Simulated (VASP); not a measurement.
# Y2Re (Fd-3m) in VASP: notebook

Y2Re is run at these levels: PBE; tasks: single point, relaxation of cell and atoms.

Everything below comes from runs of VASP 6.6.1. Logs are shortened: lines on timing, memory, paths and dates and some standing lists are left out, and cuts for length are marked.

## (1) The cell of the first run

The structure is cubic, space group Fd-3m (No. 227). Conventional cell: a = 8.221 Å, b = 8.221 Å, c = 8.221 Å, α = 90.00°, β = 90.00°, γ = 90.00°. Within 3.8 Å of Y (site symmetry -3m) lie 6 Y at 2.91 Å and 6 Re at 3.41 Å. Within 4.5 Å of Re (site symmetry -43m) lie 12 Y at 3.41 Å and 4 Re at 3.56 Å.

## (2) Single point, PBE

Contents of INCAR:

```
ALGO = Fast ; EDIFF = 1E-6
ENCUT = 520 ; GGA = PE
ISIF = 2 ; ISMEAR = 0
LASPH = True ; LCHARG = True
LELF = True ; LREAL = False
LVHAR = True ; LWAVE = False
NBANDS = 38 ; NELM = 100
PREC = Accurate ; SIGMA = 0.1
```

Contents of KPOINTS:

```
k-points
0
Gamma
  8 8 8
```

Contents of POSCAR:

```
Y2Re
1.0
    0.0000000000      4.1104368459      4.1104368459
    4.1104368459      0.0000000000      4.1104368459
    4.1104368459      4.1104368459      0.0000000000
Y Re
4 2
Direct
    0.6250000000      0.6250000000      0.6250000000
    0.1250000000      0.6250000000      0.6250000000
    0.6250000000      0.6250000000      0.1250000000
    0.6250000000      0.1250000000      0.6250000000
    0.0000000000      0.0000000000      0.0000000000
    0.2500000000      0.2500000000      0.2500000000
```

Potentials or basis: VASP PAW PBE potentials, release 64 (Y_sv, Re).

Launch:

```
$ cat potpaw_PBE.64/Y_sv/POTCAR potpaw_PBE.64/Re/POTCAR > POTCAR
$ mpirun -np 1 vasp_std > vasp.out
```

OUTCAR:

```text
EDIFF = 1E-6
   ENCUT = 520
   GGA = PE
   ISIF = 2
   ISMEAR = 0
   LASPH = True
   LREAL = False
   NELM = 100
   PREC = Accurate

 ion  position               nearest neighbor table
   1  0.625  0.625  0.625-   2 2.91   3 2.91   4 2.91   3 2.91   4 2.91   2 2.91   6 3.41   5 3.41
                             6 3.41   5 3.41   6 3.41   5 3.41
   2  0.125  0.625  0.625-   1 2.91   3 2.91   4 2.91   1 2.91   3 2.91   4 2.91   6 3.41   5 3.41
                             5 3.41   6 3.41   5 3.41   6 3.41
   3  0.625  0.625  0.125-   1 2.91   1 2.91   2 2.91   4 2.91   4 2.91   2 2.91   6 3.41   5 3.41
                             6 3.41   5 3.41   6 3.41   5 3.41
   4  0.625  0.125  0.625-   1 2.91   3 2.91   1 2.91   2 2.91   3 2.91   2 2.91   6 3.41   5 3.41
                             6 3.41   5 3.41   6 3.41   5 3.41
   5  0.000  0.000  0.000-   1 3.41   1 3.41   2 3.41   3 3.41   4 3.41   3 3.41   1 3.41   2 3.41
                             4 3.41   4 3.41   3 3.41   2 3.41
   6  0.250  0.250  0.250-   2 3.41   3 3.41   4 3.41   1 3.41   1 3.41   4 3.41   1 3.41   2 3.41
                             3 3.41   2 3.41   3 3.41   4 3.41

  LATTYP: Found a face centered cubic cell.
 ALAT       =     8.2208736918

  Lattice vectors:

 A1 = (   0.0000000000,   4.1104368459,   4.1104368459)
 A2 = (   4.1104368459,   0.0000000000,   4.1104368459)
 A3 = (   4.1104368459,   4.1104368459,   0.0000000000)

Analysis of symmetry for initial positions (statically):
=====================================================================
 Subroutine PRICEL returns:
 Original cell was already a primitive cell.

 Routine SETGRP: Setting up the symmetry group for a
 face centered cubic supercell.

 Subroutine GETGRP returns: Found 48 space group operations
 (whereof 24 operations were pure point group operations)
 out of a pool of 48 trial point group operations.

The static configuration has the point symmetry T_d .
 The point group associated with its full space group is O_h .

Analysis of symmetry for dynamics (positions and initial velocities):
=====================================================================
 Subroutine PRICEL returns:
 Original cell was already a primitive cell.

 Routine SETGRP: Setting up the symmetry group for a
 face centered cubic supercell.

 Subroutine GETGRP returns: Found 48 space group operations
 (whereof 24 operations were pure point group operations)
 out of a pool of 48 trial point group operations.

The dynamic configuration has the point symmetry T_d .
 The point group associated with its full space group is O_h .

 Subroutine INISYM returns: Found 48 space group operations
 (whereof 24 operations are pure point group operations),
 and found     1 'primitive' translations

----------------------------------------------------------------------------------------

                                     Primitive cell

  volume of cell :     138.8973

  direct lattice vectors                    reciprocal lattice vectors
     0.000000000  4.110436846  4.110436846    -0.121641572  0.121641572  0.121641572
     4.110436846  0.000000000  4.110436846     0.121641572 -0.121641572  0.121641572
     4.110436846  4.110436846  0.000000000     0.121641572  0.121641572 -0.121641572

  length of vectors
     5.813035535  5.813035535  5.813035535     0.210689383  0.210689383  0.210689383

  position of ions in fractional coordinates (direct lattice)
     0.625000000  0.625000000  0.625000000
     0.125000000  0.625000000  0.625000000
     0.625000000  0.625000000  0.125000000
     0.625000000  0.125000000  0.625000000
     0.000000000  0.000000000  0.000000000
     0.250000000  0.250000000  0.250000000

  ion indices of the primitive-cell ions
   primitive index   ion index
                 1           1
                 2           2
                 3           3
                 4           4
                 5           5
                 6           6

----------------------------------------------------------------------------------------

 KPOINTS: k-points

Automatic generation of k-mesh.
 Grid dimensions read from file:
 generate k-points for:    8    8    8

 Generating k-lattice:

  Cartesian coordinates                     Fractional coordinates (reciprocal lattice)
    -0.015205197  0.015205197  0.015205197     0.125000000  0.000000000  0.000000000
     0.015205197 -0.015205197  0.015205197     0.000000000  0.125000000  0.000000000
     0.015205197  0.015205197 -0.015205197     0.000000000  0.000000000  0.125000000

  Length of vectors
     0.026336173  0.026336173  0.026336173

  Shift w.r.t. Gamma in fractional coordinates (k-lattice)
     0.000000000  0.000000000  0.000000000

 Subroutine IBZKPT returns following result:
 ===========================================

 Found     29 irreducible k-points:

 Following reciprocal coordinates:
            Coordinates               Weight
  0.000000  0.000000  0.000000      1.000000
  0.125000  0.000000  0.000000      8.000000
  0.250000  0.000000  0.000000      8.000000
  0.375000  0.000000  0.000000      8.000000
  0.500000  0.000000  0.000000      4.000000
  0.125000  0.125000  0.000000      6.000000
[... 16 lines left out ...]
  0.500000  0.250000  0.125000     48.000000
 -0.375000  0.250000  0.125000     24.000000
 [... further k-points ...]
   k-points           NKPTS =     29   k-points in BZ     NKDIM =     29   number of bands    NBANDS=     38
   number of dos      NEDOS =    301   number of ions     NIONS =      6
   total plane-waves  NPLWV = 110592
   dimension x,y,z NGX =    48 NGY =   48 NGZ =   48
   dimension x,y,z NGXF=    96 NGYF=   96 NGZF=   96
   ions per type =               4   2
   NGX,Y,Z   is equivalent  to a cutoff of  13.73, 13.73, 13.73 a.u.
   NGXF,Y,Z  is equivalent  to a cutoff of  27.45, 27.45, 27.45 a.u.
 SYSTEM =  unknown system
   PREC   = accura    normal or accurate (medium, high low for compatibility)
   ISTART =      0    job   : 0-new  1-cont  2-samecut
   ICHARG =      2    charge: 1-file 2-atom 10-const
   ISPIN  =      1    spin polarized calculation?
   LNONCOLLINEAR =      F non collinear calculations
   LSORBIT =      F    spin-orbit coupling
   LASPH  =      T    aspherical Exc in radial PAW
   ENCUT  =  520.0 eV  38.22 Ry    6.18 a.u.  10.81 10.81 10.81*2*pi/ulx,y,z
   NELM   =    100;   NELMIN=  2; NELMDL= -5     # of ELM steps
   EDIFF  = 0.1E-05   stopping-criterion for ELM
   LREAL  =      F    real-space projection
[... 7 lines left out ...]
   TEBEG  =    0.0;   TEEND  =   0.0 temperature during run
   PSTRESS=    0.0 pullay stress
   NELECT =      58.0000    total number of electrons
   NUPDOWN=      -1.0000    fix difference up-down
   EMIN   =  10.00;   EMAX   =-10.00  energy-range for DOS
   EFERMI =   0.00;   METHOD = LEGACY
   ISMEAR =     0;   SIGMA  =   0.10  broadening in eV -4-tet -1-fermi 0-gaus
   EFERMI_NEDOS =   21; number of points for ismear=-14 and -15
   IALGO  =     68    algorithm
   IMIX   =      4    mixing-type and parameters
     AMIX     =   0.40;   BMIX     =  1.00
     AMIX_MAG =   1.60;   BMIX_MAG =  1.00
  volume/ion in A,a.u.               =      23.15       156.22
  Fermi-wavevector in a.u.,A,eV,Ry     =   1.223638  2.312340 20.371857  1.497289
  Thomas-Fermi vector in A             =   2.358741
   LORBIT       =      0    0 simple, 1 ext, 2 COOP (PROOUT), +10 PAW based schemes
   GGA     = PE    functional components
   LHFCALC =     F    Hartree Fock is set to
   AEXX    =    0.0000 exact exchange contribution
   IVDW    =     0    specifies the selected vdW correction
   LEPSILON=     F    determine dielectric tensor
   LRPA    =     F    only Hartree local field effects (RPA)
 non-spin polarized calculation
 RMM-DIIS sequential band-by-band and
 Gauss-broadening in eV      SIGMA  =   0.10
  energy-cutoff  :      520.00
  volume of cell :      138.90
 maximum number of plane-waves:      3759
 NGX is ok and might be reduce to    48

 number of electron      57.9999998 magnetization

 Free energy of the ion-electron system (eV)
  ---------------------------------------------------
  ext. energy  EPLUGINS =         0.00000000
  ---------------------------------------------------
  free energy    TOTEN  =       -42.78717920 eV

  energy without entropy =      -42.74179115  energy(sigma->0) =      -42.76448517

 E-fermi :   4.1481     XC(G=0): -10.9977

 val. band max:        4.1460534720   @ k =   0.5000   0.2500   0.0000
 cond. band min:       4.1815199593   @ k =  -0.2500   0.5000   0.2500
 fundamental gap:      0.0354664873
 Fermi energy:         4.1480805013

 k-point     1 :       0.0000    0.0000    0.0000
  band No.  band energies     occupation
      1     -38.1513      2.00000
      2     -37.6741      2.00000
      3     -37.6741      2.00000
      4     -37.6741      2.00000
      5     -19.9848      2.00000
      6     -18.6289      2.00000
[... 30 lines left out ...]
     37       5.7153      0.00000
     38       9.1167      0.00000

 k-point     2 :       0.1250    0.0000    0.0000
  band No.  band energies     occupation
      1     -38.1385      2.00000
      2     -37.6884      2.00000
      3     -37.6742      2.00000
      4     -37.6742      2.00000
      5     -19.9253      2.00000
      6     -18.6160      2.00000
[... 30 lines left out ...]
     37       6.1980      0.00000
     38       8.6663      0.00000

 k-point     3 :       0.2500    0.0000    0.0000
  band No.  band energies     occupation
      1     -38.1036      2.00000
      2     -37.7270      2.00000
      3     -37.6744      2.00000
      4     -37.6744      2.00000
      5     -19.7695      2.00000
      6     -18.5662      2.00000
[... 30 lines left out ...]
     37       6.8332      0.00000
[... 781 lines left out ...]
 k-point    23 :       0.5000    0.2500    0.1250
  band No.  band energies     occupation
      1     -38.0277      2.00000
      2     -37.8080      2.00000
      3     -37.6751      2.00000
      4     -37.6748      2.00000
      5     -19.4382      2.00000
      6     -18.6144      2.00000
[... 30 lines left out ...]
     37       6.3251      0.00000
     38       6.9663      0.00000

 k-point    24 :      -0.3750    0.2500    0.1250
  band No.  band energies     occupation
      1     -38.0023      2.00000
      2     -37.8346      2.00000
      3     -37.6752      2.00000
      4     -37.6749      2.00000
      5     -19.3451      2.00000
      6     -18.5935      2.00000
[... 30 lines left out ...]
     37       6.3954      0.00000
     38       6.8729      0.00000

 [... further k-points ...]

------------------------ aborting loop because EDIFF is reached ----------------------------------------

  FORCE on cell =-STRESS in cart. coord.  units (eV):
  Direction    XX          YY          ZZ          XY          YZ          ZX
  --------------------------------------------------------------------------------------
  -------------------------------------------------------------------------------------
  Total       -0.2065336     -0.2065336     -0.2065336      0.0000000      0.0000000      0.0000000
  in kB       -2.3823593     -2.3823593     -2.3823593      0.0000000      0.0000000      0.0000000
  external PRESSURE =      -2.3823593 kB  Pullay stress =       0.0000000 kB

 VOLUME and BASIS-vectors are now :
 -----------------------------------------------------------------------------
  energy-cutoff  :      520.00
  volume of cell :      138.90
      direct lattice vectors                 reciprocal lattice vectors
     0.000000000  4.110436846  4.110436846    -0.121641572  0.121641572  0.121641572
     4.110436846  0.000000000  4.110436846     0.121641572 -0.121641572  0.121641572
     4.110436846  4.110436846  0.000000000     0.121641572  0.121641572 -0.121641572

 POSITION                                       TOTAL-FORCE (eV/Angst)
 -----------------------------------------------------------------------------------
      5.13805      5.13805      5.13805         0.000000      0.000000     -0.000000
      5.13805      3.08283      3.08283         0.000000      0.000000     -0.000000
      3.08283      3.08283      5.13805         0.000000      0.000000     -0.000000
      3.08283      5.13805      3.08283         0.000000      0.000000     -0.000000
      0.00000      0.00000      0.00000         0.000000      0.000000      0.000000
      2.05522      2.05522      2.05522        -0.000000     -0.000000     -0.000000
 -----------------------------------------------------------------------------------
    total drift:                                0.000000      0.000000     -0.000000

  FREE ENERGIE OF THE ION-ELECTRON SYSTEM (eV)
  ---------------------------------------------------
  free  energy   TOTEN  =       -42.7871791966 eV

  energy  without entropy=      -42.7417911492  energy(sigma->0) =      -42.76448517
```

Run time: 22 min. Hardware: 1 thread of Intel Xeon Platinum 8259CL at 2.50GHz (Skylake/Cascade Lake), shared host; peak memory 0.41 GiB.

Results:

```
Free energy            : -42.7872 eV
Pressure               : -0.2 GPa
Band gap on the k mesh : zero (bands 29 and 30 overlap by 0.59 eV)
```

Caveat: spin-orbit coupling is left out, which moves the levels of the heavy elements.

## (3) Relaxation of cell and atoms, PBE

This run uses another cell than the first one, of 22.79 Å³/atom.

Contents of INCAR:

```
  PREC = Accurate
  ENCUT = 600
  EDIFF = 1E-6
  ISMEAR = 0
  SIGMA = 0.1
  LREAL = False
  LASPH = True
  NELM = 80
  ALGO = Fast
  ISIF = 3
  LWAVE = False
  LCHARG = False
  GGA = PE
  IBRION = 2
  NSW = 100
  EDIFFG = -0.01
```

Contents of KPOINTS:

```
regular mesh
0
Gamma
  8 8 8
```

POSCAR, as its differences from that of step 2:

```diff
@@ -2,5 +2,5 @@
 1.0
-    0.0000000000      4.1104368459      4.1104368459
-    4.1104368459      0.0000000000      4.1104368459
-    4.1104368459      4.1104368459      0.0000000000
+    0.0000000000      4.0891911666      4.0891911666
+    4.0891911666      0.0000000000      4.0891911666
+    4.0891911666      4.0891911666      0.0000000000
 Y Re
```

Potentials or basis: VASP PAW PBE potentials, release 64 (Y_sv, Re).

Launch:

```
$ cat potpaw_PBE.64/Y_sv/POTCAR potpaw_PBE.64/Re/POTCAR > POTCAR
$ mpirun -np 1 vasp_std > vasp.out
```

Run time: 52 min. Hardware: 1 thread of Intel Xeon Platinum 8259CL at 2.50GHz (Skylake/Cascade Lake), shared host; peak memory 0.44 GiB.

The run converged. Its results:

```yaml
Free_energy: -42.7897 eV
Relaxed_volume: 23.08 Å³/atom
Relaxed_cell: a = 5.807 Å, b = 5.807 Å, c = 5.807 Å, α = 60.00°, β = 60.00°, γ = 60.00°
Space_group_after_relaxing_to_0.1_Å: Fd-3m (No. 227)
Energy_gained_by_relaxing: 0.8 meV/atom
Ionic_steps: 3
Pressure_after_relaxing: 0.0 GPa
Band_gap_on_the_k_mesh: zero (bands 29 and 30 overlap by 0.60 eV)
```

The path:
| step | energy change (eV) | largest force (eV/Å) | pressure (GPa) | volume (Å³) |
| --- | --- | --- | --- | --- |
| 1 | 0.0000 | 0.0000 | 0.93 | 136.75 |
| 2 | -0.0036 | 0.0000 | -0.46 | 139.40 |
| 3 | -0.0050 | 0.0000 | -0.02 | 138.47 |

Final structure:
```
Y Re
1.0
     0.00000    4.10625    4.10625
     4.10625    0.00000    4.10625
     4.10625    4.10625    0.00000
Y Re
4 2
Cartesian
  5.1328 5.1328 5.1328
  5.1328 3.0797 3.0797
  3.0797 3.0797 5.1328
  3.0797 5.1328 3.0797
  0.0000 0.0000 0.0000
  2.0531 2.0531 2.0531
```

Levels at points of the mesh, in eV from the Fermi level:
```
           k point  band 25  band 26  band 27  band 28  band 29  band 30  band 31  band 32  band 33  band 34
(0.00, 0.00, 0.00)    -1.02    -1.02    -0.34    -0.34    -0.34    -0.25    -0.25     1.10     1.13     1.22
(0.50, 0.00, 0.00)    -1.02    -1.02     0.00     0.00     0.35     0.43     0.43     0.44     0.49     0.49
(0.50, 0.50, 0.00)    -0.72    -0.72    -0.70    -0.70    -0.07    -0.07     0.55     0.56     1.41     1.56
```

Caveat: spin-orbit coupling is left out, which moves the levels of the heavy elements.

The gap in the log of VASP goes by the Fermi energy; the results here count the filled bands.